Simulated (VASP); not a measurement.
Set up this calculation in VASP 6.6.1, as the native input.

- Task: single point
- Functional: PBE
- Dispersion: D3(BJ)
- Potentials or basis: VASP PAW PBE potentials, release 64 (F, H)
- Cutoff: 520 eV
- k mesh: 1 × 1 × 1
- Occupations: fermi-dirac, width 0.05 eV
- Spin: no spin polarisation
- Dipole correction: no
- Further INCAR settings: ALGO = Normal; EDIFF = 1e-06; NBANDS = 46

The structure of HF lies in POSCAR:

```
HF
1.0
    6.4792240000      0.0000000000      0.0000000000
    0.0000000000      6.4792240000      0.0000000000
    0.0000000000      0.0000000000      6.4792240000
F H
8 8
Direct
    1.0688625675     -0.0535557962      0.3624971139
    0.7524975213      0.1261416491      1.1314626566
   -0.0130108173      0.5196609964      0.6389962749
    0.8479256158      0.4723096470      0.2519900531
    0.5920770759     -0.1428566137      0.7591186846
    0.3931643666      0.5569648464      0.8995213007
   -0.0214994882      0.6963488220      1.0077132694
    0.5105704016      0.6855759270      0.3538232356
    0.9946407162      0.0150789662      0.2625160050
    0.8568001353      0.1633837632      1.0497244732
    0.0146313818      0.4833912209      0.4934232865
    0.8793336980      0.5635242739      0.1319293792
    0.6130209420     -0.2510485824      0.6476392852
    0.4421671484      0.6723953362      0.8436195446
    0.1074974411      0.6358940515      0.9798704289
    0.5978185042      0.5686020425      0.3461062621
```

These files were run (other wordings do the same):

INCAR

```
SYSTEM = HF
  PREC = Accurate
  ENCUT = 520
  EDIFF = 1E-6
  ISMEAR = -1
  SIGMA = 0.05
  LREAL = .FALSE.
  LASPH = .TRUE.
  NELM = 120
  ALGO = Normal
  ISIF = 2
  LWAVE = .FALSE.
  LCHARG = .FALSE.
  GGA = PE
  IVDW = 12
  NBANDS = 46
  GGA_COMPAT = .FALSE.
```

KPOINTS

```
regular mesh
0
G
  1 1 1
  0 0 0
```

Potentials or basis: VASP PAW PBE potentials, release 64 (F, H).

The run is started by

```console
$ cat potpaw_PBE.64/F/POTCAR potpaw_PBE.64/H/POTCAR > POTCAR
$ mpirun -np 1 vasp_gam > vasp.out
```

Results of the run:

```yaml
Pressure: 1.2 GPa
Largest_force: 4.743 eV/Å
Dispersion_energy_per_atom: -0.019 eV
```

Caveat: the k points lie up to 0.97 Å⁻¹ apart, too coarse for converged energies, forces and pressures; the atoms stand as in a frame of molecular dynamics.

Wall time 23 s on 1 thread of Intel(R) Xeon(R) Processor (Emerald Rapids), with other jobs on the host, peak memory 0.3 GiB.
